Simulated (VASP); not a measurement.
# Ta6N6Cl in VASP: single point with PBE+D3(BJ)

Aim: the single point of Ta6N6Cl with PBE+D3(BJ).

All numbers are computed with VASP 6.6.1; they aren't measurements. Logs are shortened: lines on timing, memory, paths and dates and some standing lists are left out, and cuts for length are marked.

## 1. The cell of the first run

The cell holds a slab with vacuum, 26 atoms: a = 6.201 Å, b = 6.201 Å, c = 22.385 Å, α = 90.00°, β = 90.00°, γ = 90.00°.

## 2. Single point, PBE+D3(BJ)

The input, INCAR:

```
SYSTEM = Ta6N6Cl
  PREC = Accurate
  ENCUT = 520
  EDIFF = 1E-6
  ISMEAR = 0
  SIGMA = 0.1
  LREAL = Auto
  LASPH = .True.
  NELM = 60
  ALGO = Normal
  ISIF = 2
  LWAVE = .False.
  LCHARG = .False.
  LDIPOL = .True.
  IDIPOL = 3
  DIPOL = 0.5 0.5 0.470
  GGA = PE
  IVDW = 12
  NBANDS = 122
```

The input, KPOINTS:

```
Automatic mesh
0
Gamma
  3 3 1
  0 0 0
```

The input, POSCAR:

```
Ta6N6Cl
1.0
    6.2014901218      0.0000000000      0.0000000000
    0.0000000000      6.2014901218      0.0000000000
    0.0000000000      0.0000000000     22.3851157186
Ta N Cl
12 12 2
Direct
    0.5000000000      0.5000000000      0.3573803281
    0.5000000000      0.0000000000      0.3573803281
    0.0000000000      0.5000000000      0.3573803281
    0.0000000000      0.0000000000      0.3573803281
    0.7782503621      0.7411447091      0.4525317462
    0.7209386857      0.2412543032      0.4524437534
    0.2266021146      0.7420246294      0.4579055938
    0.2730281506      0.2420446010      0.4575900162
    0.0102038785     -0.0057009498      0.5543427902
    0.0068238758      0.5073265027      0.5450059042
    0.4928533624      0.0071619676      0.5450041505
    0.4889823832      0.4965142481      0.5542812872
    0.2500000000      0.2500000000      0.3573803281
    0.2500000000      0.7500000000      0.3573803281
    0.7500000000      0.2500000000      0.3573803281
    0.7500000000      0.7500000000      0.3573803281
    0.5004698362      0.5212661992      0.4528012326
    0.4998810708     -0.0406980416      0.4513187628
   -0.0003152680      0.4594444064      0.4511724973
   -0.0012001297      0.0212853399      0.4527794371
    0.7481964927      0.7481991103      0.5503859199
    0.7510162628      0.2481467949      0.5500798195
    0.2572262277      0.7501970398      0.5601220071
    0.2423281173      0.2497858160      0.5595210825
    0.5239293650      0.4865773782      0.6589384242
   -0.0252616239     -0.0109223759      0.6590050295
```

Potentials or basis: VASP PAW PBE potentials, release 64 (Ta_pv, N, Cl).

On the command line:

```bash
$ cat potpaw_PBE.64/Ta_pv/POTCAR potpaw_PBE.64/N/POTCAR potpaw_PBE.64/Cl/POTCAR > POTCAR
$ mpirun -np 1 vasp_std > vasp.out
```

OUTCAR:

```text
SYSTEM = Ta6N6Cl
   PREC = Accurate
   ENCUT = 520
   EDIFF = 1E-6
   ISMEAR = 0
   LREAL = Auto
   LASPH = .True.
   NELM = 60
   ISIF = 2
   GGA = PE
   IVDW = 12
 IVDW          = 12

 ion  position               nearest neighbor table
   1  0.500  0.500  0.357-  17 2.14  14 2.19  15 2.19  16 2.19  13 2.19   6 3.00   8 3.09   3 3.10
                             2 3.10   2 3.10   3 3.10   5 3.12   7 3.19
   2  0.500  0.000  0.357-  18 2.12  14 2.19  15 2.19  16 2.19  13 2.19   6 2.94   8 3.04   4 3.10
                             1 3.10   1 3.10   4 3.10   5 3.18   7 3.24
   3  0.000  0.500  0.357-  19 2.11  14 2.19  15 2.19  16 2.19  13 2.19   5 2.94   7 3.05   4 3.10
                             1 3.10   4 3.10   1 3.10   6 3.18   8 3.23
   4  0.000  0.000  0.357-  20 2.14  14 2.19  15 2.19  16 2.19  13 2.19   5 3.00   7 3.10   3 3.10
                             2 3.10   3 3.10   2 3.10   6 3.12   8 3.19
   5  0.778  0.741  0.453-  16 2.14  18 2.19  17 2.20  21 2.20  20 2.21  19 2.22   7 2.78  10 2.90
                             3 2.94   4 3.00   9 3.12   6 3.12   6 3.12   1 3.12   2 3.18  11 3.18
   6  0.721  0.241  0.452-  15 2.14  22 2.19  19 2.20  20 2.20  17 2.21  18 2.22   8 2.78  11 2.90
                             2 2.94   1 3.00   5 3.12   5 3.12   4 3.12  12 3.13   3 3.18  10 3.19
   7  0.227  0.742  0.458-  18 2.17  17 2.18  20 2.24  19 2.25  14 2.26  23 2.30   5 2.78  10 2.79
                             9 2.98  11 3.04   3 3.05   4 3.10  12 3.10   8 3.11   8 3.11   1 3.19
   8  0.273  0.242  0.458-  19 2.17  20 2.19  17 2.24  13 2.25  18 2.25  24 2.29   6 2.78  11 2.79
                            12 2.99  10 3.04   2 3.04   1 3.09   7 3.11   7 3.11   9 3.12   4 3.19
   9  0.010  0.994  0.554-  24 2.14  23 2.16  21 2.23  22 2.25  20 2.28  26 2.35   7 2.98  11 3.00
                            10 3.03   8 3.12   5 3.12  10 3.19  11 3.22   6 3.28
  10  0.007  0.507  0.545-  19 2.12  24 2.19  23 2.19  21 2.20  22 2.26   7 2.79   5 2.90  12 3.00
                             9 3.03   8 3.04   6 3.19   9 3.19  12 3.22
  11  0.493  0.007  0.545-  18 2.12  24 2.19  23 2.19  22 2.19  21 2.26   8 2.79   6 2.90   9 3.00
                             7 3.04  12 3.04  12 3.17   5 3.18   9 3.22
  12  0.489  0.497  0.554-  23 2.13  24 2.17  22 2.24  21 2.24  17 2.28  25 2.35   8 2.99  10 3.00
                            11 3.04   7 3.10   6 3.13  11 3.17  10 3.22   5 3.27
  13  0.250  0.250  0.357-   1 2.19   2 2.19   3 2.19   4 2.19   8 2.25
  14  0.250  0.750  0.357-   1 2.19   2 2.19   3 2.19   4 2.19   7 2.26
  15  0.750  0.250  0.357-   6 2.14   2 2.19   3 2.19   4 2.19   1 2.19
  16  0.750  0.750  0.357-   5 2.14   2 2.19   3 2.19   4 2.19   1 2.19
  17  0.500  0.521  0.453-   1 2.14   7 2.18   5 2.20   6 2.21   8 2.24  12 2.28
  18  0.500  0.959  0.451-   2 2.12  11 2.12   7 2.17   5 2.19   6 2.22   8 2.25
  19  1.000  0.459  0.451-   3 2.11  10 2.12   8 2.17   6 2.20   5 2.22   7 2.25
  20  0.999  0.021  0.453-   4 2.14   8 2.19   6 2.20   5 2.21   7 2.24   9 2.28
  21  0.748  0.748  0.550-  10 2.20   5 2.20   9 2.23  12 2.24  11 2.26
  22  0.751  0.248  0.550-  11 2.19   6 2.19  12 2.24   9 2.25  10 2.26
  23  0.257  0.750  0.560-  12 2.13   9 2.16  11 2.19  10 2.19   7 2.30
  24  0.242  0.250  0.560-   9 2.14  12 2.17  11 2.19  10 2.19   8 2.29
  25  0.524  0.487  0.659-  12 2.35
  26  0.975  0.989  0.659-   9 2.35

[... 190 lines left out ...]
   LHFCALC =     F    Hartree Fock is set to
   AEXX    =    0.0000 exact exchange contribution
   IVDW    =    12    specifies the selected vdW correction
   LEPSILON=     F    determine dielectric tensor
   LRPA    =     F    only Hartree local field effects (RPA)
 non-spin polarized calculation
 Gauss-broadening in eV      SIGMA  =   0.10
  energy-cutoff  :      520.00
  volume of cell :      860.90
 maximum number of plane-waves:     23207
 NGX is ok and might be reduce to    48

 dipolmoment           0.000000      0.000000     -2.453585 electrons x Angstroem

 number of electron     206.0000002 magnetization

 dipolmoment           0.000000      0.000000      0.460918 electrons x Angstroem

 Free energy of the ion-electron system (eV)
  ---------------------------------------------------
  ext. energy  EPLUGINS =         0.00000000
  ---------------------------------------------------
  free energy    TOTEN  =      -264.59775853 eV

  energy without entropy =     -264.51886253  energy(sigma->0) =     -264.55831053

 E-fermi :   0.0494     XC(G=0):  -5.3604

 val. band max:        0.0365347009   @ k =   0.3333   0.3333   0.0000
 cond. band min:       0.0874990547   @ k =   0.3333   0.0000   0.0000
 fundamental gap:      0.0509643538
 Fermi energy:         0.0494464193

 k-point     1 :       0.0000    0.0000    0.0000
  band No.  band energies     occupation
      1     -36.3330      2.00000
      2     -36.3175      2.00000
      3     -36.2808      2.00000
      4     -36.2239      2.00000
      5     -36.2167      2.00000
      6     -36.1887      2.00000
[... 579 lines left out ...]
    114       1.4474      0.00000
    115       1.5054      0.00000
 [bands above 115 left out]

------------------------ aborting loop because EDIFF is reached ----------------------------------------

 vacuum level on the upper side and lower side of the slab       (xc-potential included)         0.946        -1.184

 Edisp (eV)   -8.02314

 E8    (eV) :    -3.7890

  FORCE on cell =-STRESS in cart. coord.  units (eV):
  Direction    XX          YY          ZZ          XY          YZ          ZX
  --------------------------------------------------------------------------------------
  -------------------------------------------------------------------------------------
  Total     -23.64636   -19.72190     0.61716    -0.14573     0.03231     0.01698
  in kB     -44.00717   -36.70354     1.14857    -0.27122     0.06013     0.03160
  external pressure =      -26.52 kB  Pullay stress =        0.00 kB

 VOLUME and BASIS-vectors are now :
 -----------------------------------------------------------------------------
  energy-cutoff  :      520.00
  volume of cell :      860.90
      direct lattice vectors                 reciprocal lattice vectors
     6.201490122  0.000000000  0.000000000     0.161251567  0.000000000  0.000000000
     0.000000000  6.201490122  0.000000000     0.000000000  0.161251567  0.000000000
     0.000000000  0.000000000 22.385115719     0.000000000  0.000000000  0.044672541

 POSITION                                       TOTAL-FORCE (eV/Angst)
 -----------------------------------------------------------------------------------
      3.10075      3.10075      8.00000         0.208760     -0.305587      2.001917
      3.10075      0.00000      8.00000         0.515681      0.382157      1.843808
      0.00000      3.10075      8.00000        -0.514268      0.354257      1.842126
      0.00000      0.00000      8.00000        -0.203789     -0.320232      2.014758
      4.82631      4.59620     10.12998         0.007402     -0.002619      0.009184
      4.47089      1.49614     10.12801        -0.007465     -0.002272      0.010846
[... 18 lines left out ...]
      3.24914      3.01750     14.75041        -0.000445      0.006183     -0.006659
      6.04483      6.13376     14.75190         0.003141     -0.001115     -0.009465
 -----------------------------------------------------------------------------------
    total drift:                               -0.000008     -0.002261      0.009978

  FREE ENERGIE OF THE ION-ELECTRON SYSTEM (eV)
  ---------------------------------------------------
  free  energy   TOTEN  =      -272.6208949953 eV

  energy  without entropy=     -272.5419989945  energy(sigma->0) =     -272.58144699

 vacuum level on the upper side and lower side of the slab         5.553         3.364
```

stdout:

```text
POSCAR found type information on POSCAR TaN Cl
 POSCAR found :  3 types and      26 ions
 scaLAPACK will be used
 LDA part: xc-table for (Slater+PW92), standard interpolation
 POSCAR, INCAR and KPOINTS ok, starting setup
 FFT: planning ... GRIDC
 FFT: planning ... GRID_SOFT
 FFT: planning ... GRID
 WAVECAR not read
 entering main loop
```

Wall time 40 min (1 thread of Intel Xeon Platinum 8375C at 2.90GHz (Ice Lake), shared host); peak memory 0.95 GiB.

Results:

* Free energy: -272.6209 eV
* Largest force: 2.651 eV/Å
* Band gap on the k mesh: zero (bands 103 and 104 overlap by 0.23 eV)
* Dispersion energy per atom: -0.309 eV

Forces in eV/Å, atoms in the order of the input:
```
Ta   0.209 -0.306  2.002
Ta   0.516  0.382  1.844
Ta  -0.514  0.354  1.842
Ta  -0.204 -0.320  2.015
Ta   0.007 -0.003  0.009
Ta  -0.007 -0.002  0.011
Ta  -0.004 -0.001  0.008
Ta   0.004 -0.010  0.018
Ta   0.001  0.010  0.022
Ta   0.003 -0.001  0.019
Ta  -0.004  0.016  0.016
Ta   0.004 -0.026  0.028
N    0.218 -0.104 -1.397
N   -0.240 -0.101 -1.335
N    0.380  0.050 -2.623
N   -0.368  0.052 -2.580
N   -0.001  0.008 -0.005
N    0.001 -0.008 -0.010
N    0.001 -0.013  0.007
N   -0.001  0.001  0.001
N    0.001  0.006  0.041
N    0.001  0.007  0.031
N   -0.004  0.001  0.032
N   -0.001  0.004  0.020
Cl   0.000  0.006 -0.007
Cl   0.003 -0.001 -0.009
```

Caveat: spin-orbit coupling is left out, which moves the levels of the heavy elements.

The gap in the log of VASP goes by the Fermi energy; the results here count the filled bands.